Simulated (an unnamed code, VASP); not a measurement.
One calculation of As, two programs

```
As
1.0
     3.65000    0.00000    0.00000
     0.00000    4.47000    0.00000
     0.00000    0.00000   15.42000
As
4
Direct
  0.50000 0.94000 0.42153
  0.00000 0.56000 0.42153
  0.50000 0.06000 0.57847
  0.00000 0.44000 0.57847
```

Alike in both runs: task single point; functional PBE; k mesh 18 × 16 × 1; occupations gaussian, width 0.05 eV; no spin polarisation.

|  | VASP | unnamed code |
| --- | --- | --- |
| version | VASP 6.6.1 | unnamed code |
| potentials or method | VASP PAW PBE potentials, release 64 (As) | scalar-relativistic, plane waves, PAW |
| plane-wave cutoff (eV) | 520 | 420 |
| valence electrons in the cell | 20 | 60 |

```tsv
	VASP	unnamed code	unnamed code less VASP
rms of the force components (eV/Å)	0.032	0.018	-0.0141
```

Atom by atom the forces differ by 0.036 eV/Å (rms over components). VASP's potentials hold 20 valence electrons a cell and the unnamed code's 60, so a difference there can come from the potentials and not from the codes.

How long it took:

- unnamed code: 73 s of wall time on 1 thread of an AMD EPYC 9R45 (Zen 5), started by `dft run input.yaml --threads 1 --pin off --max-ram 3072MiB --backend cpu --events-out ev --progress --plain --runs-dir out`.

Each run was timed once on a shared host, so it is rough. A run may also have computed things that aren't shown. The unnamed code was a development build. These times show the scale of the cost.
